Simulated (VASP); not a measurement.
A run of VASP 6.6.1 is set up as follows.

File INCAR:

```
SYSTEM = SnP5
ALGO = Normal ; EDIFF = 1E-6
ENCUT = 500 ; GGA = PE
GGA_COMPAT = .FALSE. ; ISIF = 2
ISMEAR = 0 ; LASPH = .TRUE.
LCHARG = .TRUE. ; LELF = .TRUE.
LREAL = .FALSE. ; LVHAR = .TRUE.
LWAVE = .FALSE. ; NBANDS = 28
NELM = 120 ; PREC = Accurate
SIGMA = 0.1
```

Contents of KPOINTS:

```
k-points
0
G
  8 8 8
  0 0 0
```

File POSCAR:

```
SnP5
1.0
    0.0000000000      3.9008027569      3.9008027569
    3.9008027569      0.0000000000      3.9008027569
    3.9008027569      3.9008027569      0.0000000000
Sn P
1 5
Direct
    0.0000000000      0.0000000000      0.0000000000
    0.8086057741      0.3971314086      0.3971314086
    0.7500000000      0.7500000000      0.7500000000
    0.3971314086      0.3971314086      0.8086057741
    0.3971314086      0.8086057741      0.3971314086
    0.3971314086      0.3971314086      0.3971314086
```

Potentials or basis: VASP PAW PBE potentials, release 64 (Sn_d, P).

Launch:

```console
$ cat potpaw_PBE.64/Sn_d/POTCAR potpaw_PBE.64/P/POTCAR > POTCAR
$ mpirun -np 1 vasp_std > vasp.out
```

Problem. What does it give for the pressure?

Solution. -0.2 GPa.

Problem. Estimate the largest force.

Solution. 0.099 eV/Å.

Problem. What does it give for the band gap on the k mesh?

Solution. Zero (an odd number of electrons rules out a gap without spin polarisation).

Forces on the atoms (eV/Å):
```
Sn   0.000  0.000  0.000
P    0.057 -0.057 -0.057
P    0.000  0.000  0.000
P   -0.057 -0.057  0.057
P   -0.057  0.057 -0.057
P    0.057  0.057  0.057
```

Caveat: spin-orbit coupling is left out, which moves the levels of the heavy elements; an odd number of electrons without spin polarisation forces a metal; a magnetic or distorted state may lie lower.

The PBE single point behind this (6 atoms in its input) took 2.5 min on one MPI rank of virtual AMD Turin. The host was shared, so the time is rough.
